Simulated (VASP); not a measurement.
# TiAl3 (Pm-3m) in VASP: vibrations by perturbation theory with PBEsol

Aim: the vibrations by perturbation theory of TiAl3 with PBEsol.

Everything below comes from runs of VASP 6.6.1. Logs are shortened: lines on timing, memory, paths and dates and some standing lists are left out, and cuts for length are marked.

## 1. The cell of the first run

Symmetry: Pm-3m, No. 221, cubic system. Conventional cell: a = 3.917 Å, b = 3.917 Å, c = 3.917 Å, α = 90.00°, β = 90.00°, γ = 90.00°. Ti (site symmetry m-3m) has 12 Al at 2.77 Å within 3.7 Å. Al (site symmetry 4/mmm) has 4 Ti at 2.77 Å and 8 Al at 2.77 Å within 3.7 Å.

## 2. Vibrations by perturbation theory, PBEsol

The input, INCAR:

```
  PREC = Accurate
  ENCUT = 520
  EDIFF = 1E-8
  ISMEAR = -1
  SIGMA = 0.15
  LREAL = False
  LASPH = True
  NELM = 60
  ALGO = Normal
  ISIF = 2
  LWAVE = False
  LCHARG = True
  GGA = PS
  IBRION = 8
  NSW = 1
```

The input, KPOINTS:

```
regular mesh
0
Gamma
  12 12 12
```

The input, POSCAR:

```
TiAl3
1.0
    3.9173238526      0.0000000000      0.0000000000
    0.0000000000      3.9173238526      0.0000000000
    0.0000000000      0.0000000000      3.9173238526
Ti Al
1 3
Direct
    0.0000000000      0.0000000000      0.0000000000
    0.5000000000      0.5000000000      0.0000000000
    0.5000000000      0.0000000000      0.5000000000
    0.0000000000      0.5000000000      0.5000000000
```

Potentials or basis: VASP PAW PBE potentials, release 64 (Ti_sv, Al).

The run is started by

```console
> cat potpaw_PBE.64/Ti_sv/POTCAR potpaw_PBE.64/Al/POTCAR > POTCAR
> mpirun -np 1 vasp_std > vasp.out
```

OUTCAR:

```text
PREC = Accurate
   ENCUT = 520
   EDIFF = 1E-8
   ISMEAR = -1
   LREAL = False
   LASPH = True
   NELM = 60
   ISIF = 2
   GGA = PS
   IBRION = 8
   NSW = 1

 ion  position               nearest neighbor table
   1  0.000  0.000  0.000-   2 2.77   3 2.77   4 2.77   3 2.77   4 2.77   2 2.77   4 2.77   4 2.77
                             2 2.77   3 2.77   3 2.77   2 2.77
   2  0.500  0.500  0.000-   1 2.77   3 2.77   4 2.77   3 2.77   4 2.77   1 2.77   3 2.77   3 2.77
                             1 2.77   4 2.77   4 2.77   1 2.77
   3  0.500  0.000  0.500-   1 2.77   2 2.77   4 2.77   1 2.77   2 2.77   2 2.77   4 2.77   2 2.77
                             1 2.77   4 2.77   1 2.77   4 2.77
   4  0.000  0.500  0.500-   1 2.77   2 2.77   3 2.77   1 2.77   2 2.77   1 2.77   3 2.77   1 2.77
                             2 2.77   3 2.77   2 2.77   3 2.77

  LATTYP: Found a simple cubic cell.
 ALAT       =     3.9173238526

  Lattice vectors:

 A1 = (   3.9173238526,   0.0000000000,   0.0000000000)
 A2 = (   0.0000000000,   3.9173238526,   0.0000000000)
 A3 = (   0.0000000000,   0.0000000000,   3.9173238526)

Analysis of symmetry for initial positions (statically):
=====================================================================
 Subroutine PRICEL returns:
 Original cell was already a primitive cell.

 Routine SETGRP: Setting up the symmetry group for a
 simple cubic supercell.

 Subroutine GETGRP returns: Found 48 space group operations
 (whereof 48 operations were pure point group operations)
 out of a pool of 48 trial point group operations.

The static configuration has the point symmetry O_h .

Analysis of symmetry for dynamics (positions and initial velocities):
=====================================================================
 Subroutine PRICEL returns:
 Original cell was already a primitive cell.

 Routine SETGRP: Setting up the symmetry group for a
 simple cubic supercell.
[... 607 lines left out ...]

  energy  without entropy=      -22.0307782045  energy(sigma->0) =      -22.10905091

[... ionic steps 2 to 3 ...]

--------------------------------------- Ionic step        4  -------------------------------------------

------------------------ aborting loop because EDIFF is reached ----------------------------------------
[... 7 lines left out ...]
[... ionic steps 8 to 8 ...]

--------------------------------------- Ionic step        9  -------------------------------------------

 Free energy of the ion-electron system (eV)
  ---------------------------------------------------
  ---------------------------------------------------
  free energy    TOTEN  =        -0.00761012 eV

  energy without entropy =       -0.00761013

------------------------ aborting loop because EDIFF is reached ----------------------------------------

 INTERNAL STRAIN TENSOR  FOR ION    2  DIRECTION 3   (eV/Angst):
 -----------------------------------------------------------------------------
    -0.01084  0.00000  0.00000
     0.00000 -0.01084  0.00000
     0.00000  0.00000  0.01770

 INTERNAL STRAIN TENSOR FOR ION    4 for displacements in x,y,z  (eV/Angst):
          X           Y           Z          XY          YZ          ZX
  --------------------------------------------------------------------------------
  x     0.00000     0.00000     0.00000     0.00000     0.00000     0.00000
  y     0.00000     0.00000     0.00000     0.00000     0.00000     0.00000
  z     0.00000     0.00000     0.00000     0.00000     0.00000     0.00000

 SECOND DERIVATIVES (NOT SYMMETRIZED)
 ------------------------------------
               1X          1Y          1Z          2X          2Y          2Z          3X          3Y          3Z          4X          4Y          4Z
  1X    -9.997580    0.000000    0.000000    4.484609   -0.000000    0.000000    4.484609   -0.000000    0.000000    1.028361    0.000000   -0.000000
  1Y     0.000000   -9.997580    0.000000   -0.000000    4.484609    0.000000    0.000000    1.028361   -0.000000   -0.000000    4.484609    0.000000
  1Z     0.000000   -0.000000   -9.997580    0.000000    0.000000    1.028361    0.000000    0.000000    4.484609    0.000000    0.000000    4.484609
  2X     4.489100    0.000000    0.000000   -8.041171    0.000000    0.000000    0.340256    0.000000    0.000000    3.211815    0.000000    0.000000
  2Y     0.000000    4.489100    0.000000    0.000000   -8.041171    0.000000    0.000000    3.211815    0.000000    0.000000    0.340256    0.000000
  2Z    -0.000000    0.000000    1.022498   -0.000000   -0.000000   -7.448473    0.000000   -0.000000    3.212988   -0.000000    0.000000    3.212988
  3X     4.489100    0.000000    0.000000    0.340256    0.000000    0.000000   -8.041171    0.000000    0.000000    3.211815    0.000000    0.000000
  3Y     0.000000    1.022498   -0.000000   -0.000000    3.212988   -0.000000   -0.000000   -7.448473   -0.000000   -0.000000    3.212988    0.000000
  3Z     0.000000    0.000000    4.489100    0.000000    0.000000    3.211815    0.000000    0.000000   -8.041171    0.000000    0.000000    0.340256
  4X     1.022498   -0.000000    0.000000    3.212988   -0.000000   -0.000000    3.212988   -0.000000    0.000000   -7.448473   -0.000000   -0.000000
  4Y     0.000000    4.489100    0.000000    0.000000    0.340256    0.000000    0.000000    3.211815    0.000000    0.000000   -8.041171    0.000000
  4Z     0.000000    0.000000    4.489100    0.000000    0.000000    3.211815    0.000000    0.000000    0.340256    0.000000    0.000000   -8.041171

 Eigenvectors and eigenvalues of the dynamical matrix
 ----------------------------------------------------

   1 f  =   11.027259 THz    69.286310 2PiTHz  367.829760 cm-1    45.605057 meV
             X         Y         Z           dx          dy          dz
      0.000000  0.000000  0.000000    -0.407490   -0.020991   -0.009080
      1.958662  1.958662  0.000000     0.530427    0.027324   -0.011537
      1.958662  0.000000  1.958662     0.530427   -0.026673    0.011819
      0.000000  1.958662  1.958662    -0.517789    0.027324    0.011819
[... 71 lines left out ...]
  12 f/i=    0.001189 THz     0.007468 2PiTHz    0.039646 cm-1     0.004915 meV
             X         Y         Z           dx          dy          dz
      0.000000  0.000000  0.000000     0.586960    0.153285   -0.060820
      1.958662  1.958662  0.000000     0.440536    0.115046   -0.045659
      1.958662  0.000000  1.958662     0.440536    0.115076   -0.045648
      0.000000  1.958662  1.958662     0.440651    0.115046   -0.045648

--------------------------------------------------------------------------------------------------------

 ELASTIC MODULI CONTR FROM IONIC RELAXATION (kBar)
 Direction    XX          YY          ZZ          XY          YZ          ZX
 --------------------------------------------------------------------------------
 XX           0.0000      0.0000      0.0000      0.0000      0.0000      0.0000
 YY           0.0000      0.0000      0.0000      0.0000      0.0000      0.0000
 ZZ           0.0000      0.0000      0.0000      0.0000      0.0000      0.0000
 XY           0.0000      0.0000      0.0000      0.0000      0.0000      0.0000
 YZ           0.0000      0.0000      0.0000      0.0000      0.0000      0.0000
 ZX           0.0000      0.0000      0.0000      0.0000      0.0000      0.0000
 --------------------------------------------------------------------------------
```

Wall time 9.3 min (1 thread of Intel Xeon 6975P-C (Granite Rapids), shared host); peak memory 0.67 GiB.

What came out:

```yaml
Highest_phonon_frequency_at_Γ: 368 cm⁻¹
```

Phonon frequencies in cm⁻¹ (negative: imaginary):
```tsv
q point	frequencies
(0.000, 0.000, 0.000)	0 0 0 272 272 272 291 291 291 368 368 368
```

Caveat: the cell stands under pressure or tension, which shifts response properties.
